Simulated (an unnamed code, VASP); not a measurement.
## Two plane-wave programs on MoS2

INCAR

```
ALGO     = Normal         # electronic algorithm
EDIFF    = 1E-6           # SCF threshold, eV
EDIFFG   = -0.01          # ionic threshold
ENCUT    = 600            # plane-wave cutoff, eV
GGA      = RP             # functional
IBRION   = 2              # ionic algorithm
ISIF     = 3              # what is computed and relaxed
ISMEAR   = -1             # smearing method
LASPH    = T              # aspherical terms in the spheres
LCHARG   = F              # write CHGCAR
LREAL    = F              # projectors in reciprocal space
LWAVE    = F              # write WAVECAR
NELM     = 100            # most SCF steps
NSW      = 60             # ionic steps
PREC     = Accurate       # precision mode
SIGMA    = 0.05           # smearing width, eV
```

File KPOINTS:

```
k-points
0
Gamma
  9 9 4
```

POSCAR

```
MoS2
1.0
    3.2274645616      0.0000000000      0.0000000000
   -1.6137322808      2.7950663001      0.0000000000
    0.0000000000      0.0000000000      6.3124734200
Mo S
1 2
Direct
    0.0000000000      0.0000000000      0.5000000000
    0.6666666667      0.3333333333      0.7446806800
    0.3333333333      0.6666666667      0.2553193200
```

input.yaml

```yaml
crystal:
  lattice:
    - [3.2274645616, 0.0, 0.0]
    - [-1.6137322808, 2.7950663001, 0.0]
    - [0.0, 0.0, 6.31247342]
  atoms:
    - { symbol: Mo, position: [0.0, 0.0, 0.5] }
    - { symbol: S, position: [0.6666666667, 0.3333333333, 0.74468068] }
    - { symbol: S, position: [0.3333333333, 0.6666666667, 0.25531932] }
hamiltonian:
  xc: rpbe
  pseudopotentials: { kind: paw }
kpoints:
  mp_grid: { grid: [9, 9, 4] }
scf:
  occupations: { method: fermi_dirac, width: 0.05 }
output:
  forces: true
  stress: true
relax:
  f_tol: 0.01
  max_steps: 40
  cell: { stress_tol: 0.05 }
```

Alike in both runs: task relaxation of cell and atoms; functional RPBE; k mesh 9 × 9 × 4; occupations fermi-dirac, width 0.05 eV; no spin polarisation.

```csv
,VASP,unnamed code
version,VASP 6.6.1,unnamed code
potentials or method,"VASP PAW PBE potentials, release 64 (Mo_sv, S)",unnamed-code PAW
plane-wave cutoff (eV),600,420
valence electrons in the cell,26,26
```

The unnamed code gave:

* relaxed volume (Å³/atom): 24.07
* relaxed cell length with the largest relative difference (Å): 8.018

Q: Estimate VASP's values.

A: Relaxed volume (Å³/atom): 23.20; relaxed cell length with the largest relative difference (Å): 7.730.

VASP's potentials were made for PBE, not for RPBE.

Noted on VASP's run: the volume moved by over 15 %. Noted on the unnamed code's run: the volume moved by over 15 %; the plane-wave basis is chosen anew once the cell has moved, so the energies of steps on either side of that aren't comparable.

Time and hardware:

|  | VASP | unnamed code |
| --- | --- | --- |
| wall time | not given | 46 s |
| run on | 1 core | 2 threads |
| processor | Intel Xeon 6975P-C (Granite Rapids) | Intel Xeon at 2.5 GHz (Skylake/Cascade Lake) |
| launch command | `mpirun -np 1 vasp_std > vasp.out` | `dft run input.yaml --threads 2 --pin off --max-ram 5632MiB --backend cpu --events-out ev --progress --plain --runs-dir out` |

Each run was timed once on a shared host, so it is rough. The unnamed code's time covers its whole relaxation, of 13 steps. The unnamed code was a development build.
